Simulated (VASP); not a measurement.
# Te2Mo in VASP: single point with r2SCAN+rVV10

Aim: the single point of Te2Mo with r2SCAN+rVV10.

All numbers are computed with VASP 6.6.1; they aren't measurements. Logs are shortened: lines on timing, memory, paths and dates and some standing lists are left out, and cuts for length are marked.

## 1. The cell of the first run

The cell holds a sheet with vacuum, 3 atoms: a = 3.539 Å, b = 3.539 Å, c = 31.040 Å, α = 90.00°, β = 90.00°, γ = 120.00°.

## 2. Single point, r2SCAN+rVV10

File POSCAR:

```
Te2Mo
1.0
    3.5391612747      0.0000000000      0.0000000000
   -1.7695806373      3.0650035720      0.0000000000
    0.0000000000      0.0000000000     31.0400000020
Te Mo
2 1
Direct
    0.6666666667      0.3333333333      0.2260285584
    0.6666666667      0.3333333333      0.3416260808
    0.3333333333      0.6666666667      0.2838273196
```

File INCAR.step1:

```
ALGO = Normal
DIPOL = 0.5 0.5 0.284
EDIFF = 1E-5
ENCUT = 440
GGA = PE
GGA_COMPAT = F
IDIPOL = 3
ISMEAR = 0
LASPH = T
LCHARG = F
LDIPOL = T
LREAL = F
LWAVE = T
NBANDS = 20
NELM = 120
NELMDL = -8
PREC = Accurate
SIGMA = 0.03
```

File INCAR.step2:

```
ALGO = Normal
BPARAM = 11.95
CPARAM = 0.0093
DIPOL = 0.5 0.5 0.284
EDIFF = 1E-6
ENCUT = 440
GGA_COMPAT = F
IDIPOL = 3
ISIF = 2
ISMEAR = 0
ISTART = 1
IVDW_NL = 2
LASPH = T
LCHARG = F
LDIPOL = T
LMIXTAU = T
LREAL = F
LUSE_VDW = T
LWAVE = F
METAGGA = R2SCAN
NBANDS = 20
NELM = 120
PREC = Accurate
SIGMA = 0.03
```

File KPOINTS:

```
k-points
0
Gamma
  12 12 1
```

Potentials or basis: VASP PAW PBE potentials, release 64 (Te, Mo_sv).

Command:

```console
cat potpaw_PBE.64/Te/POTCAR potpaw_PBE.64/Mo_sv/POTCAR > POTCAR
cp INCAR.step1 INCAR
mpirun -np 1 vasp_std > vasp.out
cp INCAR.step2 INCAR
mpirun -np 1 vasp_std > vasp.out
```

OUTCAR:

```text
BPARAM = 11.95
   EDIFF = 1E-6
   ENCUT = 440
   ISIF = 2
   ISMEAR = 0
   ISTART = 1
   IVDW_NL = 2
   LASPH = T
   LREAL = F
   METAGGA = R2SCAN
   NELM = 120
   PREC = Accurate

 ion  position               nearest neighbor table
   1  0.667  0.333  0.226-   3 2.72   3 2.72   3 2.72   2 3.59
   2  0.667  0.333  0.342-   3 2.72   3 2.72   3 2.72   1 3.59
   3  0.333  0.667  0.284-   1 2.72   2 2.72   1 2.72   2 2.72   1 2.72   2 2.72

  LATTYP: Found a hexagonal cell.
 ALAT       =     3.5391612747
 C/A-ratio  =     8.7704395456

  Lattice vectors:

 A1 = (   3.5391612747,   0.0000000000,   0.0000000000)
 A2 = (  -1.7695806373,   3.0650035720,   0.0000000000)
 A3 = (   0.0000000000,   0.0000000000,  31.0400000020)

Analysis of symmetry for initial positions (statically):
=====================================================================
 Subroutine PRICEL returns:
 Original cell was already a primitive cell.

 Routine SETGRP: Setting up the symmetry group for a
 hexagonal supercell.

 Subroutine GETGRP returns: Found 12 space group operations
 (whereof  6 operations were pure point group operations)
 out of a pool of 24 trial point group operations.

The static configuration has the point symmetry C_3v.
 The point group associated with its full space group is D_3h.

Analysis of symmetry for dynamics (positions and initial velocities):
=====================================================================
 Subroutine PRICEL returns:
 Original cell was already a primitive cell.

 Routine SETGRP: Setting up the symmetry group for a
 hexagonal supercell.

 Subroutine GETGRP returns: Found 12 space group operations
 (whereof  6 operations were pure point group operations)
 out of a pool of 24 trial point group operations.

The dynamic configuration has the point symmetry C_3v.
 The point group associated with its full space group is D_3h.

 Subroutine INISYM returns: Found 12 space group operations
 (whereof  6 operations are pure point group operations),
 and found     1 'primitive' translations

----------------------------------------------------------------------------------------

                                     Primitive cell

  volume of cell :     336.7077

  direct lattice vectors                    reciprocal lattice vectors
     3.539161275  0.000000000  0.000000000     0.282552820  0.163131947  0.000000000
    -1.769580637  3.065003572  0.000000000     0.000000000  0.326263894  0.000000000
     0.000000000  0.000000000 31.040000002     0.000000000  0.000000000  0.032216495

  length of vectors
     3.539161275  3.539161275 31.040000002     0.326263894  0.326263894  0.032216495

  position of ions in fractional coordinates (direct lattice)
     0.666666667  0.333333333  0.226028558
     0.666666667  0.333333333  0.341626081
     0.333333333  0.666666667  0.283827320

  ion indices of the primitive-cell ions
   primitive index   ion index
                 1           1
                 2           2
                 3           3

----------------------------------------------------------------------------------------

 KPOINTS: k-points

Automatic generation of k-mesh.
 Grid dimensions read from file:
 generate k-points for:   12   12    1

 Generating k-lattice:

  Cartesian coordinates                     Fractional coordinates (reciprocal lattice)
     0.023546068  0.013594329  0.000000000     0.083333333 -0.000000000  0.000000000
     0.000000000  0.027188658  0.000000000     0.000000000  0.083333333  0.000000000
     0.000000000  0.000000000  0.032216495     0.000000000  0.000000000  1.000000000

  Length of vectors
     0.027188658  0.027188658  0.032216495

  Shift w.r.t. Gamma in fractional coordinates (k-lattice)
     0.000000000  0.000000000  0.000000000

 Subroutine IBZKPT returns following result:
 ===========================================

 Found     19 irreducible k-points:

 Following reciprocal coordinates:
            Coordinates               Weight
  0.000000  0.000000  0.000000      1.000000
  0.083333  0.000000  0.000000      6.000000
  0.166667  0.000000  0.000000      6.000000
  0.250000  0.000000  0.000000      6.000000
  0.333333  0.000000  0.000000      6.000000
  0.416667  0.000000  0.000000      6.000000
[... 11 lines left out ...]
  0.333333  0.250000  0.000000     12.000000
  0.333333  0.333333  0.000000      2.000000
   k-points           NKPTS =     19   k-points in BZ     NKDIM =     19   number of bands    NBANDS=     20
   number of dos      NEDOS =    301   number of ions     NIONS =      3
   total plane-waves  NPLWV = 124416
   dimension x,y,z NGX =    24 NGY =   24 NGZ =  216
   dimension x,y,z NGXF=    48 NGYF=   48 NGZF=  432
   ions per type =               2   1
   NGX,Y,Z   is equivalent  to a cutoff of  11.27, 11.27, 11.57 a.u.
   NGXF,Y,Z  is equivalent  to a cutoff of  22.55, 22.55, 23.14 a.u.
 SYSTEM =  unknown system
   PREC   = accura    normal or accurate (medium, high low for compatibility)
   ISTART =      1    job   : 0-new  1-cont  2-samecut
   ICHARG =      0    charge: 1-file 2-atom 10-const
   ISPIN  =      1    spin polarized calculation?
   LNONCOLLINEAR =      F non collinear calculations
   LSORBIT =      F    spin-orbit coupling
   LASPH  =      T    aspherical Exc in radial PAW
   ENCUT  =  440.0 eV  32.34 Ry    5.69 a.u.   6.05  6.05 53.09*2*pi/ulx,y,z
   NELM   =    120;   NELMIN=  2; NELMDL=  0     # of ELM steps
   EDIFF  = 0.1E-05   stopping-criterion for ELM
   LREAL  =      F    real-space projection
   EDIFFG = 0.1E-04   stopping-criterion for IOM
   NSW    =      0    number of steps for IOM
   IBRION =     -1    ionic relax: 0-MD 1-quasi-New 2-CG
   NFREE  =      0    steps in history (QN), initial steepest desc. (CG)
   ISIF   =      2    stress and relaxation
   ISYM   =      2    0-nonsym 1-usesym 2-fastsym
   POTIM  = 0.5000    time-step for ionic-motion
   TEBEG  =    0.0;   TEEND  =   0.0 temperature during run
   PSTRESS=    0.0 pullay stress
   NELECT =      26.0000    total number of electrons
   NUPDOWN=      -1.0000    fix difference up-down
   EMIN   =  10.00;   EMAX   =-10.00  energy-range for DOS
   EFERMI =   0.00;   METHOD = LEGACY
   ISMEAR =     0;   SIGMA  =   0.03  broadening in eV -4-tet -1-fermi 0-gaus
   EFERMI_NEDOS =   21; number of points for ismear=-14 and -15
   IALGO  =     38    algorithm
   IMIX   =      4    mixing-type and parameters
     AMIX     =   0.40;   BMIX     =  1.00
     AMIX_MAG =   1.60;   BMIX_MAG =  1.00
  volume/ion in A,a.u.               =     112.24       757.41
  Fermi-wavevector in a.u.,A,eV,Ry     =   0.697132  1.317388  6.612334  0.485993
  Thomas-Fermi vector in A             =   1.780374
   LORBIT       =      0    0 simple, 1 ext, 2 COOP (PROOUT), +10 PAW based schemes
   METAGGA = R2SCAN    functional components
   LHFCALC =     F    Hartree Fock is set to
   AEXX    =    0.0000 exact exchange contribution
   IVDW_NL    =     2    kernel type
   BPARAM     =11.9500
   IVDW    =     0    specifies the selected vdW correction
   LEPSILON=     F    determine dielectric tensor
   LRPA    =     F    only Hartree local field effects (RPA)
 non-spin polarized calculation
 Gauss-broadening in eV      SIGMA  =   0.03
  energy-cutoff  :      440.00
  volume of cell :      336.71
 maximum number of plane-waves:      7116
   NGX = 13   NGY = 13   NGZ =107

 dipolmoment           0.000000      0.000000      0.000003 electrons x Angstroem

 number of electron      26.0000000 magnetization

 dipolmoment           0.000000      0.000000     -0.000001 electrons x Angstroem

 Free energy of the ion-electron system (eV)
  ---------------------------------------------------
  ext. energy  EPLUGINS =         0.00000000
  ---------------------------------------------------
  free energy    TOTEN  =       -77.00653188 eV

  energy without entropy =      -77.00653188  energy(sigma->0) =      -77.00653188

 E-fermi :  -1.8856     XC(G=0):  -2.7300

 val. band max:       -2.1932463350   @ k =   0.3333   0.3333   0.0000
 cond. band min:      -1.0187426694   @ k =   0.3333   0.3333   0.0000
 fundamental gap:      1.1745036656
 Fermi energy:        -1.8856135708

 k-point     1 :       0.0000    0.0000    0.0000
  band No.  band energies     occupation
      1     -64.8061      2.00000
      2     -38.2414      2.00000
      3     -38.1326      2.00000
      4     -38.1326      2.00000
      5     -15.3694      2.00000
      6     -14.3118      2.00000
[... 12 lines left out ...]
     19       2.7624      0.00000
     20       3.0527      0.00000

 k-point     2 :       0.0833    0.0000    0.0000
  band No.  band energies     occupation
      1     -64.8054      2.00000
      2     -38.2394      2.00000
      3     -38.1418      2.00000
      4     -38.1347      2.00000
      5     -15.2682      2.00000
      6     -14.2426      2.00000
[... 12 lines left out ...]
     19       2.8782      0.00000
     20       3.1679      0.00000

 k-point     3 :       0.1667    0.0000    0.0000
  band No.  band energies     occupation
      1     -64.8035      2.00000
      2     -38.2337      2.00000
      3     -38.1666      2.00000
      4     -38.1405      2.00000
      5     -14.9741      2.00000
      6     -14.0420      2.00000
[... 12 lines left out ...]
     19       3.2170      0.00000
     20       3.4992      0.00000

 k-point     4 :       0.2500    0.0000    0.0000
  band No.  band energies     occupation
      1     -64.8009      2.00000
      2     -38.2261      2.00000
      3     -38.2002      2.00000
      4     -38.1484      2.00000
      5     -14.5195      2.00000
      6     -13.7343      2.00000
[... 314 lines left out ...]
 k-point    18 :       0.3333    0.2500    0.0000
  band No.  band energies     occupation
      1     -64.7948      2.00000
      2     -38.2443      2.00000
      3     -38.2078      2.00000
      4     -38.2020      2.00000
      5     -13.0449      2.00000
      6     -12.7573      2.00000
[... 12 lines left out ...]
     19       4.1245      0.00000
     20       5.4077      0.00000

 k-point    19 :       0.3333    0.3333    0.0000
  band No.  band energies     occupation
      1     -64.7944      2.00000
      2     -38.2353      2.00000
      3     -38.2166      2.00000
      4     -38.2068      2.00000
      5     -12.9424      2.00000
      6     -12.6869      2.00000
[... 12 lines left out ...]
     19       3.3602      0.00000
     20       5.6338      0.00000

------------------------ aborting loop because EDIFF is reached ----------------------------------------

 vacuum level on the upper side and lower side of the slab       (xc-potential included)         0.054         0.044

  FORCE on cell =-STRESS in cart. coord.  units (eV):
  Direction    XX          YY          ZZ          XY          YZ          ZX
  --------------------------------------------------------------------------------------
  -------------------------------------------------------------------------------------
  Total        0.1481526      0.1481526      0.1681406      0.0000000      0.0000000      0.0000000
  in kB        0.7049636      0.7049636      0.8000738      0.0000000      0.0000000      0.0000000
  external PRESSURE =       0.7366670 kB  Pullay stress =       0.0000000 kB

 VOLUME and BASIS-vectors are now :
 -----------------------------------------------------------------------------
  energy-cutoff  :      440.00
  volume of cell :      336.71
      direct lattice vectors                 reciprocal lattice vectors
     3.539161275  0.000000000  0.000000000     0.282552820  0.163131947  0.000000000
    -1.769580637  3.065003572  0.000000000     0.000000000  0.326263894  0.000000000
     0.000000000  0.000000000 31.040000002     0.000000000  0.000000000  0.032216495

 POSITION                                       TOTAL-FORCE (eV/Angst)
 -----------------------------------------------------------------------------------
      1.76958      1.02167      7.01593        -0.000000      0.000000     -0.058928
      1.76958      1.02167     10.60407        -0.000000     -0.000000      0.058928
     -0.00000      2.04334      8.81000         0.000000     -0.000000     -0.000000
 -----------------------------------------------------------------------------------
    total drift:                               -0.000000     -0.000000     -0.000055

  FREE ENERGIE OF THE ION-ELECTRON SYSTEM (eV)
  ---------------------------------------------------
  free  energy   TOTEN  =       -77.0065318763 eV

  energy  without entropy=      -77.0065318763  energy(sigma->0) =      -77.00653188

 vacuum level on the upper side and lower side of the slab         2.942         2.928
```

Wall time 11 min (1 thread of Intel Xeon 8481C, shared host); peak memory 0.87 GiB.

What came out:

| Item | Value |
| --- | --- |
| Free energy | -77.0065 eV |
| Largest force | 0.059 eV/Å |
| Band gap on the k mesh | 1.17 eV |

Forces on the atoms (eV/Å):
```
Te   0.000  0.000 -0.059
Te   0.000  0.000  0.059
Mo   0.000  0.000  0.000
```

Caveat: the PAW data sets were made with another functional, which shifts forces and pressure a little; spin-orbit coupling is left out, which moves the levels of the heavy elements.
